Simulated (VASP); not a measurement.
# Sb7S (P-62m) in VASP: single point with PBE

Aim: the single point of Sb7S with PBE.

Program: VASP 6.6.1. These are calculated values, not measurements. Logs are shortened: lines on timing, memory, paths and dates and some standing lists are left out, and cuts for length are marked.

### Step 1. The cell of the first run

The structure is hexagonal, space group P-62m (No. 189). The conventional cell has a = 8.518 Å, b = 8.518 Å, c = 5.184 Å, α = 90.00°, β = 90.00°, γ = 120.00°. Sb (site symmetry m) has 5 Sb at 2.97 to 3.37 Å within 3.9 Å. Sb (site symmetry -62m) has 2 S at 2.59 Å and 6 Sb at 3.21 Å within 3.4 Å. S (site symmetry -62m) has 2 Sb at 2.59 Å within 3.4 Å.

The cell was generated, and may not be a known phase.

### Step 2. Single point, PBE

Contents of INCAR:

```
PREC = Accurate
ENCUT = 500
EDIFF = 1E-6
ISMEAR = 0
SIGMA = 0.2
LREAL = F
LASPH = T
NELM = 120
ALGO = Normal
ISIF = 2
LWAVE = F
LCHARG = F
GGA = PE
NBANDS = 30
GGA_COMPAT = F
```

Contents of KPOINTS:

```
regular mesh
0
Gamma
  3 3 3
```

Contents of POSCAR:

```
Sb7S
1.0
    8.5176250476      0.0000000000      0.0000000000
   -4.2588125238      7.3764796712      0.0000000000
    0.0000000000      0.0000000000      5.1843620462
Sb S
7 1
Direct
    0.7937192124      0.5655277231      0.5000000000
    0.4344722769      0.2281914893      0.5000000000
    0.7718085107      0.2062807876      0.5000000000
    0.5655277231      0.7937192124      0.5000000000
    0.2281914893      0.4344722769      0.5000000000
    0.2062807876      0.7718085107      0.5000000000
    0.0000000000      0.0000000000      0.5000000000
    0.0000000000      0.0000000000      0.0000000000
```

Potentials or basis: VASP PAW PBE potentials, release 64 (Sb, S).

The run is started by

```console
$ cat potpaw_PBE.64/Sb/POTCAR potpaw_PBE.64/S/POTCAR > POTCAR
$ mpirun -np 1 vasp_std > vasp.out
```

OUTCAR:

```text
PREC = Accurate
   ENCUT = 500
   EDIFF = 1E-6
   ISMEAR = 0
   LREAL = F
   LASPH = T
   NELM = 120
   ISIF = 2
   GGA = PE

 ion  position               nearest neighbor table
   1  0.794  0.566  0.500-   2 2.97   3 2.97   6 3.04   7 3.21   4 3.37
   2  0.434  0.228  0.500-   3 2.97   1 2.97   5 3.04   7 3.21   6 3.37
   3  0.772  0.206  0.500-   2 2.97   1 2.97   4 3.04   7 3.21   5 3.37
   4  0.566  0.794  0.500-   6 2.97   5 2.97   3 3.04   7 3.21   1 3.37
   5  0.228  0.434  0.500-   6 2.97   4 2.97   2 3.04   7 3.21   3 3.37
   6  0.206  0.772  0.500-   4 2.97   5 2.97   1 3.04   7 3.21   2 3.37
   7  0.000  0.000  0.500-   8 2.59   8 2.59   3 3.21   4 3.21   2 3.21   6 3.21   5 3.21   1 3.21

   8  0.000  0.000  0.000-   7 2.59   7 2.59

  LATTYP: Found a hexagonal cell.
 ALAT       =     8.5176250476
 C/A-ratio  =     0.6086628629

  Lattice vectors:

 A1 = (   8.5176250476,   0.0000000000,   0.0000000000)
 A2 = (  -4.2588125238,   7.3764796712,   0.0000000000)
 A3 = (   0.0000000000,   0.0000000000,   5.1843620462)

Analysis of symmetry for initial positions (statically):
=====================================================================
 Subroutine PRICEL returns:
 Original cell was already a primitive cell.

 Routine SETGRP: Setting up the symmetry group for a
 hexagonal supercell.

 Subroutine GETGRP returns: Found 12 space group operations
 (whereof 12 operations were pure point group operations)
 out of a pool of 24 trial point group operations.

The static configuration has the point symmetry D_3h.

Analysis of symmetry for dynamics (positions and initial velocities):
=====================================================================
 Subroutine PRICEL returns:
 Original cell was already a primitive cell.

 Routine SETGRP: Setting up the symmetry group for a
 hexagonal supercell.

 Subroutine GETGRP returns: Found 12 space group operations
 (whereof 12 operations were pure point group operations)
 out of a pool of 24 trial point group operations.

The dynamic configuration has the point symmetry D_3h.

 Subroutine INISYM returns: Found 12 space group operations
 (whereof 12 operations are pure point group operations),
 and found     1 'primitive' translations

----------------------------------------------------------------------------------------

                                     Primitive cell

  volume of cell :     325.7339

  direct lattice vectors                    reciprocal lattice vectors
     8.517625048  0.000000000  0.000000000     0.117403618  0.067783011  0.000000000
    -4.258812524  7.376479671  0.000000000     0.000000000  0.135566021  0.000000000
     0.000000000  0.000000000  5.184362046     0.000000000  0.000000000  0.192887763

  length of vectors
     8.517625048  8.517625048  5.184362046     0.135566021  0.135566021  0.192887763

  position of ions in fractional coordinates (direct lattice)
     0.793719212  0.565527723  0.500000000
     0.434472277  0.228191489  0.500000000
     0.771808511  0.206280788  0.500000000
     0.565527723  0.793719212  0.500000000
     0.228191489  0.434472277  0.500000000
     0.206280788  0.771808511  0.500000000
     0.000000000  0.000000000  0.500000000
     0.000000000  0.000000000  0.000000000

  ion indices of the primitive-cell ions
   primitive index   ion index
                 1           1
                 2           2
                 3           3
                 4           4
                 5           5
                 6           6
                 7           7
                 8           8

----------------------------------------------------------------------------------------

 KPOINTS: regular mesh

Automatic generation of k-mesh.
 Grid dimensions read from file:
 generate k-points for:    3    3    3

 Generating k-lattice:

  Cartesian coordinates                     Fractional coordinates (reciprocal lattice)
     0.039134539  0.022594337  0.000000000     0.333333333  0.000000000  0.000000000
     0.000000000  0.045188674  0.000000000     0.000000000  0.333333333  0.000000000
     0.000000000  0.000000000  0.064295921     0.000000000  0.000000000  0.333333333

  Length of vectors
     0.045188674  0.045188674  0.064295921

  Shift w.r.t. Gamma in fractional coordinates (k-lattice)
     0.000000000  0.000000000  0.000000000

 Subroutine IBZKPT returns following result:
 ===========================================

 Found      6 irreducible k-points:

 Following reciprocal coordinates:
            Coordinates               Weight
  0.000000  0.000000  0.000000      1.000000
  0.333333 -0.000000  0.000000      6.000000
  0.333333  0.333333  0.000000      2.000000
  0.000000  0.000000  0.333333      2.000000
  0.333333 -0.000000  0.333333     12.000000
  0.333333  0.333333  0.333333      4.000000
   k-points           NKPTS =      6   k-points in BZ     NKDIM =      6   number of bands    NBANDS=     30
   number of dos      NEDOS =    301   number of ions     NIONS =      8
   total plane-waves  NPLWV = 163840
   dimension x,y,z NGX =    64 NGY =   64 NGZ =   40
   dimension x,y,z NGXF=   128 NGYF=  128 NGZF=   80
   ions per type =               7   1
   NGX,Y,Z   is equivalent  to a cutoff of  12.49, 12.49, 12.83 a.u.
   NGXF,Y,Z  is equivalent  to a cutoff of  24.98, 24.98, 25.65 a.u.
 SYSTEM =  unknown system
   PREC   = accura    normal or accurate (medium, high low for compatibility)
   ISTART =      0    job   : 0-new  1-cont  2-samecut
   ICHARG =      2    charge: 1-file 2-atom 10-const
   ISPIN  =      1    spin polarized calculation?
   LNONCOLLINEAR =      F non collinear calculations
   LSORBIT =      F    spin-orbit coupling
   LASPH  =      T    aspherical Exc in radial PAW
   ENCUT  =  500.0 eV  36.75 Ry    6.06 a.u.  15.53 15.53  9.45*2*pi/ulx,y,z
   NELM   =    120;   NELMIN=  2; NELMDL= -5     # of ELM steps
   EDIFF  = 0.1E-05   stopping-criterion for ELM
   LREAL  =      F    real-space projection
   EDIFFG = 0.1E-04   stopping-criterion for IOM
   NSW    =      0    number of steps for IOM
   IBRION =     -1    ionic relax: 0-MD 1-quasi-New 2-CG
   NFREE  =      0    steps in history (QN), initial steepest desc. (CG)
   ISIF   =      2    stress and relaxation
   ISYM   =      2    0-nonsym 1-usesym 2-fastsym
   POTIM  = 0.5000    time-step for ionic-motion
   TEBEG  =    0.0;   TEEND  =   0.0 temperature during run
   PSTRESS=    0.0 pullay stress
   NELECT =      41.0000    total number of electrons
   NUPDOWN=      -1.0000    fix difference up-down
   EMIN   =  10.00;   EMAX   =-10.00  energy-range for DOS
   EFERMI =   0.00;   METHOD = LEGACY
   ISMEAR =     0;   SIGMA  =   0.20  broadening in eV -4-tet -1-fermi 0-gaus
   EFERMI_NEDOS =   21; number of points for ismear=-14 and -15
   IALGO  =     38    algorithm
   IMIX   =      4    mixing-type and parameters
     AMIX     =   0.40;   BMIX     =  1.00
     AMIX_MAG =   1.60;   BMIX_MAG =  1.00
  volume/ion in A,a.u.               =      40.72       274.77
  Fermi-wavevector in a.u.,A,eV,Ry     =   0.820443  1.550413  9.158447  0.673127
  Thomas-Fermi vector in A             =   1.931426
   LORBIT       =      0    0 simple, 1 ext, 2 COOP (PROOUT), +10 PAW based schemes
   GGA     = PE    functional components
   LHFCALC =     F    Hartree Fock is set to
   AEXX    =    0.0000 exact exchange contribution
   IVDW    =     0    specifies the selected vdW correction
   LEPSILON=     F    determine dielectric tensor
   LRPA    =     F    only Hartree local field effects (RPA)
 non-spin polarized calculation
 Gauss-broadening in eV      SIGMA  =   0.20
  energy-cutoff  :      500.00
  volume of cell :      325.73
 maximum number of plane-waves:      8289
 NGX is ok and might be reduce to    64

 number of electron      41.0000001 magnetization

 Free energy of the ion-electron system (eV)
  ---------------------------------------------------
  ext. energy  EPLUGINS =         0.00000000
  ---------------------------------------------------
  free energy    TOTEN  =       -28.85375799 eV

  energy without entropy =      -28.68312243  energy(sigma->0) =      -28.76844021

 E-fermi :   3.2690     XC(G=0):  -7.7878

 val. band max:        3.2516945861   @ k =   0.0000   0.0000   0.0000
 cond. band min:       3.2842363522   @ k =   0.3333  -0.0000   0.0000
 fundamental gap:      0.0325417661
 Fermi energy:         3.2689574327

 k-point     1 :       0.0000    0.0000    0.0000
  band No.  band energies     occupation
      1      -9.3452      2.00000
      2      -7.7973      2.00000
      3      -6.4203      2.00000
      4      -5.6523      2.00000
      5      -5.6523      2.00000
      6      -4.6828      2.00000
[... 22 lines left out ...]
     29       6.4867      0.00000
     30       8.2334      0.00000

 k-point     2 :       0.3333   -0.0000    0.0000
  band No.  band energies     occupation
      1      -9.3079      2.00000
      2      -7.6742      2.00000
      3      -6.9417      2.00000
      4      -6.0054      2.00000
      5      -5.7201      2.00000
      6      -4.3839      2.00000
[... 22 lines left out ...]
     29       6.9219      0.00000
     30       7.4912      0.00000

 k-point     3 :       0.3333    0.3333    0.0000
  band No.  band energies     occupation
      1      -9.2894      2.00000
      2      -7.3823      2.00000
      3      -7.3823      2.00000
      4      -6.3680      2.00000
      5      -4.9184      2.00000
      6      -4.9184      2.00000
[... 22 lines left out ...]
     29       7.2161      0.00000
     30       7.2161      0.00000

 k-point     4 :       0.0000    0.0000    0.3333
  band No.  band energies     occupation
      1      -8.9177      2.00000
      2      -7.9924      2.00000
      3      -6.3842      2.00000
      4      -5.9454      2.00000
      5      -5.6033      2.00000
      6      -5.6033      2.00000
[... 22 lines left out ...]
     29       6.3626      0.00000
     30       8.3612      0.00000

 k-point     5 :       0.3333   -0.0000    0.3333
  band No.  band energies     occupation
      1      -8.8805      2.00000
      2      -7.7742      2.00000
      3      -7.0182      2.00000
      4      -6.4980      2.00000
      5      -5.7284      2.00000
      6      -4.8303      2.00000
[... 22 lines left out ...]
     29       6.8167      0.00000
     30       7.6673      0.00000

 k-point     6 :       0.3333    0.3333    0.3333
  band No.  band energies     occupation
      1      -8.8636      2.00000
      2      -7.3417      2.00000
      3      -7.3417      2.00000
      4      -7.1071      2.00000
      5      -4.8723      2.00000
      6      -4.8723      2.00000
[... 22 lines left out ...]
     29       6.7252      0.00000
     30       7.5461      0.00000

------------------------ aborting loop because EDIFF is reached ----------------------------------------

  FORCE on cell =-STRESS in cart. coord.  units (eV):
  Direction    XX          YY          ZZ          XY          YZ          ZX
  --------------------------------------------------------------------------------------
  -------------------------------------------------------------------------------------
  Total       -0.8048319     -0.8048319     -0.1114455      0.0000000      0.0000000      0.0000000
  in kB       -3.9587019     -3.9587019     -0.5481636      0.0000000      0.0000000      0.0000000
  external PRESSURE =      -2.8218558 kB  Pullay stress =       0.0000000 kB

 VOLUME and BASIS-vectors are now :
 -----------------------------------------------------------------------------
  energy-cutoff  :      500.00
  volume of cell :      325.73
      direct lattice vectors                 reciprocal lattice vectors
     8.517625048  0.000000000  0.000000000     0.117403618  0.067783011  0.000000000
    -4.258812524  7.376479671  0.000000000     0.000000000  0.135566021  0.000000000
     0.000000000  0.000000000  5.184362046     0.000000000  0.000000000  0.192887763

 POSITION                                       TOTAL-FORCE (eV/Angst)
 -----------------------------------------------------------------------------------
      4.35213      4.17160      2.59218         0.041713     -0.021828     -0.000000
      2.72885      1.68325      2.59218        -0.001953      0.047039      0.000000
      5.69546      1.52163      2.59218        -0.039760     -0.025211      0.000000
      1.43665      5.85485      2.59218        -0.039760      0.025211      0.000000
      0.09331      3.20488      2.59218         0.041713      0.021828     -0.000000
     -1.52997      5.69323      2.59218        -0.001953     -0.047039      0.000000
      0.00000      0.00000      2.59218        -0.000000     -0.000000     -0.000000
      0.00000      0.00000      0.00000        -0.000000     -0.000000     -0.000000
 -----------------------------------------------------------------------------------
    total drift:                                0.000000      0.000000     -0.000000

  FREE ENERGIE OF THE ION-ELECTRON SYSTEM (eV)
  ---------------------------------------------------
  free  energy   TOTEN  =       -28.8537579914 eV

  energy  without entropy=      -28.6831224333  energy(sigma->0) =      -28.76844021
```

Wall time 1.9 min (1 thread of Intel Xeon (Emerald Rapids), shared host); peak memory 0.4 GiB.

What came out:

- Free energy: -28.8538 eV
- Pressure: -0.3 GPa
- Largest force: 0.047 eV/Å
- Band gap on the k mesh: zero (an odd number of electrons rules out a gap without spin polarisation)

Forces on the atoms (eV/Å):
```
Sb   0.042 -0.022  0.000
Sb  -0.002  0.047  0.000
Sb  -0.040 -0.025  0.000
Sb  -0.040  0.025  0.000
Sb   0.042  0.022  0.000
Sb  -0.002 -0.047  0.000
Sb   0.000  0.000  0.000
S    0.000  0.000  0.000
```

Caveat: the k points lie up to 0.40 Å⁻¹ apart, too coarse for converged energies and pressures of a metal; spin-orbit coupling is left out, which moves the levels of the heavy elements; an odd number of electrons without spin polarisation forces a metal; a magnetic or distorted state may lie lower.

The gap in the log of VASP goes by the Fermi energy; the results here count the filled bands.